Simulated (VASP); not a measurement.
Here is a VASP 6.6.1 calculation.

File INCAR:

```
SYSTEM = TaSnO3
PREC = Accurate
ENCUT = 600
EDIFF = 1E-6
ISMEAR = 0
SIGMA = 0.05
LREAL = .False.
LASPH = .True.
NELM = 120
ALGO = Normal
ISIF = 2
LWAVE = .False.
LCHARG = .False.
NBANDS = 30
GGA_COMPAT = .False.
```

The input KPOINTS:

```
regular mesh
0
Gamma
  6 6 6
  0 0 0
```

POSCAR

```
TaSnO3
1.0
    4.1231152484      0.0000000000      0.0000000000
    0.0000000000      4.1231152484      0.0000000000
    0.0000000000      0.0000000000      4.1231152484
Ta Sn O
1 1 3
Direct
    0.5000000000      0.5000000000      0.5000000000
    0.0000000000      0.0000000000      0.0000000000
    0.0000000000      0.5000000000      0.5000000000
    0.5000000000      0.0000000000      0.5000000000
    0.5000000000      0.5000000000      0.0000000000
```

Potentials or basis: VASP PAW LDA potentials, release 64 (Ta_pv, Sn_d, O).

The run is started by

```bash
$ cat potpaw_LDA.64/Ta_pv/POTCAR potpaw_LDA.64/Sn_d/POTCAR potpaw_LDA.64/O/POTCAR > POTCAR
$ mpirun -np 1 vasp_std > vasp.out
```

Estimate the pressure.

-16.3 GPa.

Estimate the band gap on the k mesh.

zero (an odd number of electrons rules out a gap without spin polarisation).

Caveat: the cell stands under tension; spin-orbit coupling is left out, which moves the levels of the heavy elements; an odd number of electrons without spin polarisation forces a metal; a magnetic or distorted state may lie lower.

Timing: the LDA single point behind this (5 atoms in its input) took 44 s (wall time) on one MPI rank of Intel Xeon 8481C. The host was shared, so the time is rough.
